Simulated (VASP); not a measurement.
MgRe:

```xyz
2
Lattice="3.1038 0.0000 0.0000 -1.5519 2.6880 0.0000 0.0000 0.0000 4.5642" Properties=species:S:1:pos:R:3 pbc="T T T"
Mg    0.0000    0.0000    0.0000
Re    0.0000    0.0000    2.2821
```

The cell was generated, and may not be a known phase.

```yaml
Program: VASP 6.6.1
Task: relaxation of cell and atoms
Functional: PBE
Potentials_or_basis: VASP PAW PBE potentials, release 64 (Mg, Re)
Cutoff: 600 eV
k_mesh: 7 × 7 × 4
Occupations: gaussian, width 0.2 eV
Spin: no spin polarisation
```

At the start: pressure -0.4 GPa; volume 19.04 Å³/atom.

**Question.** Where does the relaxation end?

**Answer.** Over 6 steps the energy falls by 976.1 meV/atom and the volume is 17.42 Å³/atom (-8.5 %); space group P6/mmm (No. 191, to 0.1 Å) before and after.

Step by step:
| step | energy change (eV) | largest force (eV/Å) | pressure (GPa) | volume (Å³) |
| --- | --- | --- | --- | --- |
| 1 | 0.0000 | 0.0000 | -0.43 | 38.08 |
| 2 | -0.7880 | 0.0000 | 29.96 | 34.38 |
| 3 | -1.9039 | 0.0000 | -6.86 | 36.96 |
| 4 | -1.8929 | 0.0000 | 8.65 | 33.27 |
| 5 | -1.9449 | 0.0000 | -0.40 | 35.16 |
| 6 | -1.9523 | 0.0000 | 0.00 | 34.84 |

Final structure:
```
Mg Re
1.0
     2.76376    0.00000    0.00000
    -1.38188    2.39349    0.00000
     0.00000    0.00000    5.26753
Mg Re
1 1
Direct
  0.00000 0.00000 0.00000
  0.00000 0.00000 0.50000
```

Caveat: a cell axis changed by over 15 % at a fixed basis, so the end point is rough.

Cost: the PBE cell relaxation behind this (2 atoms in its input) took 51 s of wall time on one MPI rank of Intel Xeon 8481C. Launch command: `mpirun -np 1 vasp_std > vasp.out`. The host was shared, so the time is rough.
